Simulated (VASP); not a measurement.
A run of VASP 6.6.1 is set up as follows.

The input INCAR:

```
PREC     = Accurate       # precision mode
ENCUT    = 520            # plane-wave cutoff, eV
EDIFF    = 1E-6           # SCF threshold, eV
ISMEAR   = -1             # smearing method
SIGMA    = 0.05           # smearing width, eV
LREAL    = F              # projectors in reciprocal space
LASPH    = T              # aspherical terms in the spheres
NELM     = 80             # most SCF steps
ALGO     = Normal         # electronic algorithm
ISIF     = 2              # what is computed and relaxed
LWAVE    = F              # write WAVECAR
LCHARG   = F              # write CHGCAR
GGA      = PS             # functional
NBANDS   = 36             # bands
```

File KPOINTS:

```
Automatic mesh
0
Gamma
  4 4 4
```

File POSCAR:

```
ZnCd2Te3
1.0
    3.5113432861     -6.1246366120      0.1451173550
    3.5070612267      6.1281493494     -0.1427423702
   -0.0001546717     -0.0751974962      4.3314075628
Zn Cd Te
1 2 3
Direct
    0.6141948051      0.6094941500     -0.0142812579
    0.0028683982      0.3784728015      0.3327607392
    0.3832080509     -0.0019272592      0.6383195995
   -0.0098279635      0.6301139293     -0.1543849710
    0.6349566873     -0.0145175192      0.1254143921
    0.3915290311      0.3867834177      0.4857729085
```

Potentials or basis: VASP PAW PBE potentials, release 64 (Zn, Cd, Te).

Command:

```bash
$ cat potpaw_PBE.64/Zn/POTCAR potpaw_PBE.64/Cd/POTCAR potpaw_PBE.64/Te/POTCAR > POTCAR
$ mpirun -np 1 vasp_std > vasp.out
```

Q: Estimate the band gap on the k mesh.

A: 0.67 eV.

Q: What does it give for the largest force?

A: 0.013 eV/Å.

Forces in eV/Å, atoms in the order of the input:
```
Zn  -0.001 -0.001  0.000
Cd  -0.001 -0.005 -0.002
Cd   0.000  0.005  0.003
Te  -0.002  0.012  0.006
Te  -0.002 -0.011 -0.006
Te   0.007  0.001  0.000
```

Caveat: semilocal functionals underestimate gaps, and a narrow one can read as zero; the PAW data sets were made with another functional, which shifts forces and pressure a little; spin-orbit coupling is left out, which moves the levels of the heavy elements.

The PBEsol single point behind this (6 atoms in its input) needed 4.3 min on one MPI rank of Intel Xeon Platinum 8259CL (Skylake/Cascade Lake). The host was shared, so the time is rough.
